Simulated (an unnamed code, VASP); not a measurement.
**Two plane-wave programs on Rb**

INCAR

```
ALGO = Fast
EDIFF = 1E-7
ENCUT = 520
GGA = PS
ISIF = 2
ISMEAR = 0
LASPH = True
LCHARG = True
LELF = True
LREAL = False
LVHAR = True
LWAVE = False
NBANDS = 10
NELM = 100
PREC = Accurate
SIGMA = 0.15
```

Contents of KPOINTS:

```
k-points
0
Gamma
  14 14 14
```

The input POSCAR:

```
Rb
1.0
   -2.8850835259      2.8850835259      2.6542768438
    2.8850835259     -2.8850835259      2.6542768438
    2.8850835259      2.8850835259     -2.6542768438
Rb
1
Direct
    0.0000000000      0.0000000000      0.0000000000
```

Input for the unnamed code:

```yaml
crystal:
  lattice:
    - [-2.8850835259, 2.8850835259, 2.6542768438]
    - [2.8850835259, -2.8850835259, 2.6542768438]
    - [2.8850835259, 2.8850835259, -2.6542768438]
  atoms:
    - { symbol: Rb, position: [0.0, 0.0, 0.0] }
basis:
  ecutwfc: 420
kpoints:
  mp_grid: { grid: [14, 14, 14] }
hamiltonian:
  xc: pbesol
scf:
  occupations: { method: gaussian, width: 0.15 }
output:
  forces: true
  stress: true
  eigenvalues: true
```

Alike in both runs: task single point; functional PBEsol; k mesh 14 × 14 × 14; occupations gaussian, width 0.15 eV; no spin polarisation.

|  | VASP | unnamed code |
| --- | --- | --- |
| version | VASP 6.6.1 | unnamed code |
| potentials or method | VASP PAW PBE potentials, release 64 (Rb_sv) | scalar-relativistic, plane waves, PAW |
| plane-wave cutoff (eV) | 520 | 420 |
| valence electrons in the cell | 9 | 9 |

|  | VASP | unnamed code | unnamed code less VASP |
| --- | --- | --- | --- |
| gap on the k mesh at the Fermi level (eV) | none | none | - |
| pressure (GPa) | -0.1 | -0.1 | 0.00 |

VASP's potentials were made for PBE, not for PBEsol. A gap of «none» marks a metal or a gap that the smearing closes. The functional is the same, so the differences come from potentials, cutoffs and numerics.

Cost of the runs:

|  | unnamed code | VASP |
| --- | --- | --- |
| wall time | 13 s | not given |
| run on | 1 thread | 1 core |
| processor | Arm Neoverse V1 | Intel Xeon 6975P-C (Granite Rapids) |
| launch command | `dft run input.yaml --threads 1 --pin off --max-ram 2560MiB --backend cpu --events-out ev --progress --plain --runs-dir out` | `mpirun -np 1 vasp_std > vasp.out` |

Each run was timed once on a host shared with other jobs, which can slow it. A run may also have computed things that aren't shown. The unnamed code was a development build. These times show the scale of the cost.
